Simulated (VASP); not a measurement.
Crystal: Ga4Sb3As.

```
Ga Sb As
1.0
     4.05331    0.00000    0.00000
     0.00000    8.10662    0.00000
     0.00000    0.00000    5.73225
Ga Sb As
4 3 1
Cartesian
  0.0000 6.0800 0.0000
  2.0267 4.0533 2.8661
  0.0000 2.0267 0.0000
  2.0267 0.0000 2.8661
  2.0267 6.0800 4.2992
  0.0000 4.0533 1.4331
  2.0267 2.0267 4.2992
  0.0000 0.0000 1.4331
```

- Program: VASP 6.6.1
- Task: relaxation of cell and atoms
- Functional: PBE
- Potentials or basis: VASP PAW PBE potentials, release 64 (Ga_d, Sb, As)
- Cutoff: 600 eV
- k mesh: 4 × 2 × 4
- Occupations: gaussian, width 0.1 eV
- Spin: no spin polarisation

At the start: pressure 14.8 GPa; volume 23.54 Å³/atom.

How do energy, volume and symmetry change on relaxing?

Over 10 steps the energy falls by 222.2 meV/atom and the volume is 28.52 Å³/atom (+21.1 %); space group Pmm2 (No. 25, to 0.1 Å) before and after.

Step by step:
```csv
step,energy change (eV),largest force (eV/Å),pressure (GPa),volume (Å³)
1,0.0000,1.5710,14.79,188.35
2,-1.3962,0.2927,-3.81,254.05
3,-1.6926,0.5367,-0.14,229.97
4,-1.6928,0.5219,-0.30,230.86
5,-1.7317,0.3666,-0.21,229.97
6,-1.7677,0.1804,0.06,228.22
7,-1.7681,0.1821,0.09,228.01
8,-1.7748,0.1122,-0.01,228.52
9,-1.7759,0.1004,-0.10,228.83
10,-1.7772,0.0396,0.05,228.15
```

Final structure:
```cif
data_structure
_symmetry_space_group_name_H-M 'P 1'
_symmetry_Int_Tables_number 1
_cell_length_a 4.3591
_cell_length_b 8.7151
_cell_length_c 6.0055
_cell_angle_alpha 90.000
_cell_angle_beta 90.000
_cell_angle_gamma 90.000
_cell_volume 228.15
loop_
_atom_site_label
_atom_site_type_symbol
_atom_site_fract_x
_atom_site_fract_y
_atom_site_fract_z
_atom_site_occupancy
Ga1 Ga 0.00000 0.76397 0.00892 1
Ga2 Ga 0.50000 0.50000 0.50675 1
Ga3 Ga 0.00000 0.23603 0.00892 1
Ga4 Ga 0.50000 0.00000 0.47748 1
Sb1 Sb 0.50000 0.75648 0.74964 1
Sb2 Sb 0.00000 0.50000 0.24798 1
Sb3 Sb 0.50000 0.24352 0.74964 1
As1 As 0.00000 0.00000 0.25067 1
```

Caveat: the volume moved by over 15 % at a fixed basis, so the end points are rough.

Cost: the PBE cell relaxation behind this (8 atoms in its input) took 34 min on one MPI rank of Intel Xeon 8259CL. Launch command: `mpirun -np 1 vasp_std > vasp.out`. The host was shared with other jobs, which can slow a run.
